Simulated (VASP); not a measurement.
Crystal: NaH.

```xyz
4
Lattice="3.9533 0.0000 0.0000 -1.9766 3.4236 0.0000 0.0000 0.0000 4.8283" Properties=species:S:1:pos:R:3 pbc="T T T"
Na    0.0000    2.2824   -0.3018
Na    1.9766    1.1412    2.1124
H     0.0000    2.2824    2.1124
H     1.9766    1.1412    4.5265
```

Base run:

* Program: VASP 6.6.1
* Functional: PBEsol
* Potentials or basis: VASP PAW PBE potentials, release 64 (Na_pv, H)
* Cutoff: 500 eV
* k mesh: 6 × 6 × 4
* Occupations: gaussian, width 0.01 eV
* Spin: no spin polarisation

Its results: band gap on the k mesh 3.07 eV (least direct gap 4.02 eV); pressure -0.1 GPa.

Problem. After a change of settings the same cell gave: band gap on the k mesh 3.68 eV (least direct gap 4.57 eV); pressure -0.1 GPa. Which change was it?
A. k mesh from 6 × 6 × 4 to 6 × 6 × 2
B. functional from PBEsol to PBE; k mesh from 6 × 6 × 4 to 6 × 6 × 2
C. functional from PBEsol to r2SCAN; cutoff from 500 eV to 550 eV

Solution. C.

Caveats: the structure was generated, so it needn't be the stable form of NaH; the PAW data sets were made with another functional, which shifts forces and pressure a little.

Wall time of the runs with 4 atoms in the input: PBE single point, 22 s; PBEsol single point (2 runs), 24 to 29 s each; r2SCAN single point, 2.7 min. They ran on one MPI rank of Intel Xeon 8259CL. Launch command: `mpirun -np 1 vasp_std > vasp.out`. The times give a sense of scale, and aren't a controlled comparison. The hosts were shared with other jobs.
